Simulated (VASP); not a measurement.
Here is a VASP 6.6.1 calculation.

File INCAR:

```
SYSTEM = C
PREC = Accurate
ENCUT = 520
EDIFF = 1E-7
ISMEAR = 0
SIGMA = 0.15
LREAL = .FALSE.
LASPH = .TRUE.
NELM = 80
ALGO = Normal
ISIF = 2
LWAVE = .FALSE.
LCHARG = .FALSE.
GGA = PS
IVDW = 12
NBANDS = 16
```

Contents of KPOINTS:

```
regular mesh
0
G
  21 21 8
  0 0 0
```

POSCAR

```
C
1.0
    2.3031390432      0.0000000000      0.0000000000
   -1.1515695216      1.9945769199      0.0000000000
    0.0000000000      0.0000000000      6.9554799105
C
4
Direct
    0.0000000000      0.0000000000      0.0025000000
    0.0000000000      0.0000000000      0.5025000000
    0.3333333333      0.6666666667      0.0025000000
    0.6666666667      0.3333333333      0.5025000000
```

Potentials or basis: VASP PAW PBE potentials, release 64 (C).

Run with:

```console
$ cat potpaw_PBE.64/C/POTCAR > POTCAR
$ mpirun -np 1 vasp_std > vasp.out
```

Problem. Estimate the pressure.

Solution. 70.8 GPa.

Problem. Estimate the dispersion energy per atom.

Solution. -0.097 eV.

Stress tensor (GPa, compression positive):
```
107.08   0.00   0.00
  0.00 107.08   0.00
  0.00   0.00  -1.79
```

Caveat: the stress differs along the axes, from -2 to 107 GPa; the PAW data sets were made with another functional, which shifts forces and pressure a little.

Run time: the PBEsol+D3(BJ) single point behind this (4 atoms in its input) took 91 s (wall time) on one MPI rank of AMD EPYC 7R13 (Zen 3). The host was shared with other jobs, which can slow a run.
